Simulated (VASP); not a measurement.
# V in VASP: a series of runs

The runs below take V through single point, with PBE+U.

Program: VASP 6.6.1. These are calculated values, not measurements. Logs are shortened: lines on timing, memory, paths and dates and some standing lists are left out, and cuts for length are marked.

## (1) The cell of the first run

The cell holds a slab with vacuum, 5 atoms: a = 3.000 Å, b = 3.000 Å, c = 19.000 Å, α = 90.00°, β = 90.00°, γ = 90.00°.

## (2) Single point, PBE+U

The input, INCAR:

```
SYSTEM = V
PREC = Accurate ; ENCUT = 400
EDIFF = 1E-6 ; ISMEAR = -1
SIGMA = 0.1 ; LREAL = .False.
LASPH = .True. ; NELM = 200
ALGO = Normal ; ISIF = 2
LWAVE = .False. ; LCHARG = .False.
LMAXMIX = 4 ; LDAU = .True.
LDAUTYPE = 2 ; LDAUL = 2
LDAUU = 2 ; LDAUJ = 0
LDAUPRINT = 1 ; GGA = PE
NBANDS = 40 ; GGA_COMPAT = .False.
NELMDL = -8
```

The input, KPOINTS:

```
regular mesh
0
Gamma
  8 8 1
  0 0 0
```

The input, POSCAR:

```
V
1.0
    3.0000000000      0.0000000000      0.0000000000
    0.0000000000      3.0000000000      0.0000000000
    0.0000000000      0.0000000000     19.0000000000
V
5
Direct
    0.0000000000      0.0000000000      0.3421050000
    0.5000000000      0.5000000000      0.4210530000
    0.0000000000      0.0000000000      0.5000000000
    0.5000000000      0.5000000000      0.5789470000
    0.0000000000      0.0000000000      0.6578950000
```

Potentials or basis: VASP PAW PBE potentials, release 64 (V_sv).

Run with:

```bash
> cat potpaw_PBE.64/V_sv/POTCAR > POTCAR
> mpirun -np 1 vasp_std > vasp.out
```

OUTCAR:

```text
SYSTEM = V
   PREC = Accurate
   ENCUT = 400
   EDIFF = 1E-6
   ISMEAR = -1
   LREAL = .False.
   LASPH = .True.
   NELM = 200
   ISIF = 2
   GGA = PE
   NELMDL = -8

 ion  position               nearest neighbor table
   1  0.000  0.000  0.342-   2 2.60   2 2.60   2 2.60   2 2.60
   2  0.500  0.500  0.421-   3 2.60   3 2.60   3 2.60   3 2.60   1 2.60   1 2.60   1 2.60   1 2.60

   3  0.000  0.000  0.500-   2 2.60   4 2.60   2 2.60   4 2.60   2 2.60   4 2.60   2 2.60   4 2.60

   4  0.500  0.500  0.579-   3 2.60   3 2.60   3 2.60   3 2.60   5 2.60   5 2.60   5 2.60   5 2.60

   5  0.000  0.000  0.658-   4 2.60   4 2.60   4 2.60   4 2.60

  LATTYP: Found a simple tetragonal cell.
 ALAT       =     3.0000000000
 C/A-ratio  =     6.3333333333

  Lattice vectors:

 A1 = (   3.0000000000,   0.0000000000,   0.0000000000)
 A2 = (   0.0000000000,   3.0000000000,   0.0000000000)
 A3 = (   0.0000000000,   0.0000000000,  19.0000000000)

Analysis of symmetry for initial positions (statically):
=====================================================================
 Subroutine PRICEL returns:
 Original cell was already a primitive cell.

 Routine SETGRP: Setting up the symmetry group for a
 simple tetragonal supercell.

 Subroutine GETGRP returns: Found 16 space group operations
 (whereof 16 operations were pure point group operations)
 out of a pool of 16 trial point group operations.

The static configuration has the point symmetry D_4h.

Analysis of symmetry for dynamics (positions and initial velocities):
=====================================================================
 Subroutine PRICEL returns:
 Original cell was already a primitive cell.

 Routine SETGRP: Setting up the symmetry group for a
 simple tetragonal supercell.

 Subroutine GETGRP returns: Found 16 space group operations
 (whereof 16 operations were pure point group operations)
 out of a pool of 16 trial point group operations.

The dynamic configuration has the point symmetry D_4h.

 Subroutine INISYM returns: Found 16 space group operations
 (whereof 16 operations are pure point group operations),
 and found     1 'primitive' translations

----------------------------------------------------------------------------------------

                                     Primitive cell

  volume of cell :     171.0000

  direct lattice vectors                    reciprocal lattice vectors
     3.000000000  0.000000000  0.000000000     0.333333333  0.000000000  0.000000000
     0.000000000  3.000000000  0.000000000     0.000000000  0.333333333  0.000000000
     0.000000000  0.000000000 19.000000000     0.000000000  0.000000000  0.052631579

  length of vectors
     3.000000000  3.000000000 19.000000000     0.333333333  0.333333333  0.052631579

  position of ions in fractional coordinates (direct lattice)
     0.000000000  0.000000000  0.342105000
     0.500000000  0.500000000  0.421053000
     0.000000000  0.000000000  0.500000000
     0.500000000  0.500000000  0.578947000
     0.000000000  0.000000000  0.657895000

  ion indices of the primitive-cell ions
   primitive index   ion index
                 1           1
                 2           2
                 3           3
                 4           4
                 5           5

[... 33 lines left out ...]
  0.125000  0.125000  0.000000      4.000000
  0.250000  0.125000  0.000000      8.000000
  0.375000  0.125000  0.000000      8.000000
  0.500000  0.125000  0.000000      4.000000
  0.250000  0.250000  0.000000      4.000000
  0.375000  0.250000  0.000000      8.000000
  0.500000  0.250000  0.000000      4.000000
  0.375000  0.375000  0.000000      4.000000
  0.500000  0.375000  0.000000      4.000000
  0.500000  0.500000  0.000000      1.000000
   k-points           NKPTS =     15   k-points in BZ     NKDIM =     15   number of bands    NBANDS=     40
   number of dos      NEDOS =    301   number of ions     NIONS =      5
   total plane-waves  NPLWV =  50400
   dimension x,y,z NGX =    20 NGY =   20 NGZ =  126
   dimension x,y,z NGXF=    40 NGYF=   40 NGZF=  252
   ions per type =               5
   NGX,Y,Z   is equivalent  to a cutoff of  11.08, 11.08, 11.02 a.u.
   NGXF,Y,Z  is equivalent  to a cutoff of  22.17, 22.17, 22.05 a.u.
 SYSTEM =  V
   PREC   = accura    normal or accurate (medium, high low for compatibility)
   ISTART =      0    job   : 0-new  1-cont  2-samecut
   ICHARG =      2    charge: 1-file 2-atom 10-const
   ISPIN  =      1    spin polarized calculation?
   LNONCOLLINEAR =      F non collinear calculations
   LSORBIT =      F    spin-orbit coupling
   LASPH  =      T    aspherical Exc in radial PAW
   ENCUT  =  400.0 eV  29.40 Ry    5.42 a.u.   4.89  4.89 30.98*2*pi/ulx,y,z
   NELM   =    200;   NELMIN=  2; NELMDL= -8     # of ELM steps
   EDIFF  = 0.1E-05   stopping-criterion for ELM
   LREAL  =      F    real-space projection
   EDIFFG = 0.1E-04   stopping-criterion for IOM
   NSW    =      0    number of steps for IOM
   IBRION =     -1    ionic relax: 0-MD 1-quasi-New 2-CG
   NFREE  =      0    steps in history (QN), initial steepest desc. (CG)
   ISIF   =      2    stress and relaxation
   ISYM   =      2    0-nonsym 1-usesym 2-fastsym
   POTIM  = 0.5000    time-step for ionic-motion
   TEBEG  =    0.0;   TEEND  =   0.0 temperature during run
   PSTRESS=    0.0 pullay stress
   NELECT =      65.0000    total number of electrons
   NUPDOWN=      -1.0000    fix difference up-down
   EMIN   =  10.00;   EMAX   =-10.00  energy-range for DOS
   EFERMI =   0.00;   METHOD = LEGACY
   ISMEAR =    -1;   SIGMA  =   0.10  broadening in eV -4-tet -1-fermi 0-gaus
   EFERMI_NEDOS =   21; number of points for ismear=-14 and -15
   IALGO  =     38    algorithm
   IMIX   =      4    mixing-type and parameters
     AMIX     =   0.40;   BMIX     =  1.00
     AMIX_MAG =   1.60;   BMIX_MAG =  1.00
  volume/ion in A,a.u.               =      34.20       230.79
  Fermi-wavevector in a.u.,A,eV,Ry     =   1.185898  2.241022 19.134601  1.406353
  Thomas-Fermi vector in A             =   2.322082
   LORBIT       =      0    0 simple, 1 ext, 2 COOP (PROOUT), +10 PAW based schemes
 LDA+U is selected, type is set to LDAUTYPE =  2
   angular momentum for each species LDAUL =     2
   U (eV)           for each species LDAUU =   2.0
   J (eV)           for each species LDAUJ =   0.0
   GGA     = PE    functional components
   LHFCALC =     F    Hartree Fock is set to
   AEXX    =    0.0000 exact exchange contribution
   IVDW    =     0    specifies the selected vdW correction
   LEPSILON=     F    determine dielectric tensor
   LRPA    =     F    only Hartree local field effects (RPA)
 non-spin polarized calculation
  energy-cutoff  :      400.00
  volume of cell :      171.00
 maximum number of plane-waves:      3130
 NGX is ok and might be reduce to    20

atom =   1  type =  1  l = 2

 onsite density matrix

spin component  1
[... 149 lines left out ...]
  o =  0.2883  v =  0.0000 -0.0000  0.0000 -0.0000 -1.0000  0.0000  0.0000  0.0000  0.0000  0.0000      0.0000  0.0000  0.0000  0.0000  0.0000  0.0000  0.0000  0.0000  0.0000  0.0000
  o =  0.2883  v =  0.0000  0.0000  0.0000  0.0000  0.0000  0.0000 -0.0000  0.0000 -0.0000 -1.0000      0.0000  0.0000  0.0000  0.0000  0.0000  0.0000  0.0000  0.0000  0.0000  0.0000
  o =  0.2963  v =  0.0000  0.9393 -0.0000  0.3432 -0.0000  0.0000  0.0000  0.0000  0.0000  0.0000      0.0000  0.0000  0.0000  0.0000  0.0000  0.0000  0.0000  0.0000  0.0000  0.0000
  o =  0.2963  v =  0.0000  0.0000  0.0000  0.0000  0.0000  0.0000  0.9393 -0.0000  0.3432 -0.0000      0.0000  0.0000  0.0000  0.0000  0.0000  0.0000  0.0000  0.0000  0.0000  0.0000
  o =  0.2963  v =  0.0000 -0.3432  0.0000  0.9393  0.0000  0.0000  0.0000  0.0000  0.0000  0.0000      0.0000  0.0000  0.0000  0.0000  0.0000  0.0000  0.0000  0.0000  0.0000  0.0000
  o =  0.2963  v =  0.0000  0.0000  0.0000  0.0000  0.0000  0.0000 -0.3432  0.0000  0.9393  0.0000      0.0000  0.0000  0.0000  0.0000  0.0000  0.0000  0.0000  0.0000  0.0000  0.0000
  o =  0.2967  v =  0.0000  0.0000  0.0000  0.0000  0.0000  0.0000  0.0000  1.0000 -0.0000  0.0000      0.0000  0.0000  0.0000  0.0000  0.0000  0.0000  0.0000  0.0000  0.0000  0.0000
  o =  0.2967  v =  0.0000  0.0000  1.0000 -0.0000  0.0000  0.0000  0.0000  0.0000  0.0000  0.0000      0.0000  0.0000  0.0000  0.0000  0.0000  0.0000  0.0000  0.0000  0.0000  0.0000
  o =  0.3067  v =  1.0000  0.0000  0.0000  0.0000  0.0000  0.0000  0.0000  0.0000  0.0000  0.0000      0.0000  0.0000  0.0000  0.0000  0.0000  0.0000  0.0000  0.0000  0.0000  0.0000
  o =  0.3067  v =  0.0000  0.0000  0.0000  0.0000  0.0000  1.0000  0.0000  0.0000  0.0000  0.0000      0.0000  0.0000  0.0000  0.0000  0.0000  0.0000  0.0000  0.0000  0.0000  0.0000

 number of electron      65.0000056 magnetization

 Free energy of the ion-electron system (eV)
  ---------------------------------------------------
  ext. energy  EPLUGINS =         0.00000000
  ---------------------------------------------------
  free energy    TOTEN  =       -31.66223041 eV

  energy without entropy =      -31.39866232  energy(sigma->0) =      -31.53044637

 E-fermi :   1.8327     XC(G=0):  -6.3954

 val. band max:        1.8103088294   @ k =   0.1250   0.1250   0.0000
 cond. band min:       1.8340778010   @ k =   0.0000   0.0000   0.0000
 fundamental gap:      0.0237689716
 Fermi energy:         1.8326542143

 k-point     1 :       0.0000    0.0000    0.0000
  band No.  band energies     occupation
      1     -62.7899      2.00000
      2     -62.7890      2.00000
      3     -62.3058      2.00000
      4     -62.1992      2.00000
      5     -62.0762      2.00000
      6     -36.6956      2.00000
[... 634 lines left out ...]
     39       4.0939      0.00000
     40       4.3285      0.00000

------------------------ aborting loop because EDIFF is reached ----------------------------------------

  FORCE on cell =-STRESS in cart. coord.  units (eV):
  Direction    XX          YY          ZZ          XY          YZ          ZX
  --------------------------------------------------------------------------------------
  -------------------------------------------------------------------------------------
  Total       -3.6428739     -3.6428739     -2.3121252      0.0000000      0.0000000      0.0000000
  in kB      -34.1317543    -34.1317543    -21.6633603      0.0000000      0.0000000      0.0000000
  external PRESSURE =     -29.9756230 kB  Pullay stress =       0.0000000 kB

 VOLUME and BASIS-vectors are now :
 -----------------------------------------------------------------------------
  energy-cutoff  :      400.00
  volume of cell :      171.00
      direct lattice vectors                 reciprocal lattice vectors
     3.000000000  0.000000000  0.000000000     0.333333333  0.000000000  0.000000000
     0.000000000  3.000000000  0.000000000     0.000000000  0.333333333  0.000000000
     0.000000000  0.000000000 19.000000000     0.000000000  0.000000000  0.052631579

 POSITION                                       TOTAL-FORCE (eV/Angst)
 -----------------------------------------------------------------------------------
      0.00000      0.00000      6.49999        -0.000000     -0.000000      0.746324
      1.50000      1.50000      8.00001         0.000000     -0.000000     -0.947789
      0.00000      0.00000      9.50000         0.000000     -0.000000      0.000000
      1.50000      1.50000     10.99999         0.000000      0.000000      0.947789
      0.00000      0.00000     12.50001        -0.000000      0.000000     -0.746324
 -----------------------------------------------------------------------------------
    total drift:                               -0.000000      0.000000      0.000000

  FREE ENERGIE OF THE ION-ELECTRON SYSTEM (eV)
  ---------------------------------------------------
  free  energy   TOTEN  =       -31.6622304138 eV

  energy  without entropy=      -31.3986623187  energy(sigma->0) =      -31.53044637
```

It took 2.1 min on 1 thread of Intel Xeon 8481C, shared host; peak memory 0.23 GiB.

What came out:

- Free energy: -31.6622 eV
- Largest force: 0.948 eV/Å
- Band gap on the k mesh: zero (an odd number of electrons rules out a gap without spin polarisation)

Forces in eV/Å, atoms in the order of the input:
```
V    0.000  0.000  0.746
V    0.000  0.000 -0.948
V    0.000  0.000  0.000
V    0.000  0.000  0.948
V    0.000  0.000 -0.746
```

Levels at points of the mesh, in eV from the Fermi level:
```csv
k point,band 31,band 32,band 33,band 34,band 35,band 36
"(0.00, 0.00, 0.00)",0.23,0.23,0.27,0.27,0.44,0.71
"(0.50, 0.00, 0.00)",-0.29,-0.26,-0.16,0.48,0.53,0.65
"(0.50, 0.50, 0.00)",-1.10,-0.16,-0.16,1.57,1.62,1.72
```

Eigenvalues of the final occupation matrices:
```csv
site,spin,trace,eigenvalues
site 1 d,1,1.48,0.29 0.30 0.30 0.30 0.31
site 1 d,2,1.48,0.29 0.30 0.30 0.30 0.31
site 2 d,1,1.52,0.22 0.23 0.35 0.36 0.36
site 2 d,2,1.52,0.22 0.23 0.35 0.36 0.36
site 3 d,1,1.52,0.22 0.26 0.35 0.35 0.35
site 3 d,2,1.52,0.22 0.26 0.35 0.35 0.35
site 4 d,1,1.52,0.22 0.23 0.35 0.36 0.36
site 4 d,2,1.52,0.22 0.23 0.35 0.36 0.36
site 5 d,1,1.48,0.29 0.30 0.30 0.30 0.31
site 5 d,2,1.48,0.29 0.30 0.30 0.30 0.31
```

Caveat: there is no dipole correction, which matters where the two faces differ; U without spin polarisation on a metal has little footing; the U is typed as a test and isn't derived for this compound.

## (3) Single point, PBE+U

The input, INCAR:

```
PREC = Accurate
ENCUT = 400
EDIFF = 1E-6
ISMEAR = -1
SIGMA = 0.1
LREAL = F
LASPH = T
NELM = 200
ALGO = Normal
ISIF = 2
LWAVE = F
LCHARG = F
LMAXMIX = 4
LDAU = T
LDAUTYPE = 2
LDAUL = 2
LDAUU = 2
LDAUJ = 0
LDAUPRINT = 1
GGA = PE
NBANDS = 40
GGA_COMPAT = F
NELMDL = -8
```

The input, KPOINTS:

```
regular mesh
0
Gamma
  8 8 1
```

POSCAR is that of step 2.

Potentials or basis: VASP PAW PBE potentials, release 64 (V_sv).

Run with:

```bash
> cat potpaw_PBE.64/V_sv/POTCAR > POTCAR
> mpirun -np 1 vasp_std > vasp.out
```

Wall time 1.8 min (1 thread of Intel Xeon 8481C, shared host); peak memory 0.23 GiB.

The run converged. Its results:

* Free energy: -31.6622 eV
* Largest force: 0.948 eV/Å
* Band gap on the k mesh: zero (an odd number of electrons rules out a gap without spin polarisation)

Forces on the atoms (eV/Å):
```
V    0.000  0.000  0.746
V    0.000  0.000 -0.948
V    0.000  0.000  0.000
V    0.000  0.000  0.948
V    0.000  0.000 -0.746
```

Levels at points of the mesh, in eV from the Fermi level:
```tsv
k point	band 31	band 32	band 33	band 34	band 35	band 36
(0.00, 0.00, 0.00)	0.23	0.23	0.27	0.27	0.44	0.71
(0.50, 0.00, 0.00)	-0.29	-0.26	-0.16	0.48	0.53	0.65
(0.50, 0.50, 0.00)	-1.10	-0.16	-0.16	1.57	1.62	1.72
```

Eigenvalues of the final occupation matrices:
```
    site  spin  trace               eigenvalues
site 1 d     1   1.48  0.29 0.30 0.30 0.30 0.31
site 1 d     2   1.48  0.29 0.30 0.30 0.30 0.31
site 2 d     1   1.52  0.22 0.23 0.35 0.36 0.36
site 2 d     2   1.52  0.22 0.23 0.35 0.36 0.36
site 3 d     1   1.52  0.22 0.26 0.35 0.35 0.35
site 3 d     2   1.52  0.22 0.26 0.35 0.35 0.35
site 4 d     1   1.52  0.22 0.23 0.35 0.36 0.36
site 4 d     2   1.52  0.22 0.23 0.35 0.36 0.36
site 5 d     1   1.48  0.29 0.30 0.30 0.30 0.31
site 5 d     2   1.48  0.29 0.30 0.30 0.30 0.31
```

Caveat: there is no dipole correction, which matters where the two faces differ; U without spin polarisation on a metal has little footing; the U is typed as a test and isn't derived for this compound.

The gap in the log of VASP goes by the Fermi energy; the results here count the filled bands.